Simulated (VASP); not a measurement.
Input of a VASP 6.6.1 run:

The input INCAR:

```
  ALGO = Normal
  EDIFF = 1E-8
  ENCUT = 600
  GGA = PS
  IBRION = 6
  ISIF = 3
  ISMEAR = -1
  LASPH = True
  LCHARG = False
  LREAL = False
  LWAVE = False
  NELM = 80
  NFREE = 2
  NSW = 1
  POTIM = 0.015
  PREC = Accurate
  SIGMA = 0.1
```

KPOINTS

```
k-points
0
Gamma
  14 14 14
```

Contents of POSCAR:

```
GaSb
1.0
    0.0000000000      2.9890689341      2.9890689341
    2.9890689341      0.0000000000      2.9890689341
    2.9890689341      2.9890689341      0.0000000000
Ga Sb
1 1
Direct
    0.0000000000      0.0000000000      0.0000000000
    0.7500000000      0.7500000000      0.7500000000
```

Potentials or basis: VASP PAW PBE potentials, release 64 (Ga_d, Sb).

Launch:

```console
$ cat potpaw_PBE.64/Ga_d/POTCAR potpaw_PBE.64/Sb/POTCAR > POTCAR
$ mpirun -np 1 vasp_std > vasp.out
```

**Question.** Predict the elastic constants C11, C12, C44.

**Answer.** 100, 56, 42 GPa.

**Question.** Estimate the Voigt bulk modulus.

**Answer.** 70 GPa.

**Question.** What does it give for the highest phonon frequency at Γ, LO-TO splitting left out?

**Answer.** 240 cm⁻¹.

Phonon frequencies in cm⁻¹ (negative: imaginary):
```
              q point        frequencies
(0.000, 0.000, 0.000)  0 0 0 240 240 240
```

Note on the elastic constants: the cell is under a pressure of 4.1 GPa, the mean of the first three numbers on OUTCAR's first "in kB" line. With IBRION = 6, VASP's tables follow a convention in which the nine constants of the upper-left block (C11, C12, …, C33) lack the cell's pressure, while stability, moduli and sound speeds follow from the slopes of stress against strain, which include it. So 4.1 GPa was added to those nine, and the others, such as C44, are unchanged. That makes C11 100 GPa in place of 96, and the Voigt bulk modulus 70 GPa in place of 66.

Caveat: the cell is under stress, which shifts elastic constants; the PAW data sets were made with another functional, which shifts forces and pressure a little.

The PBEsol elastic-constant run behind this (2 atoms in its input) needed 94 min (wall time) on one MPI rank of virtual AMD Turin. The host was shared with other jobs.
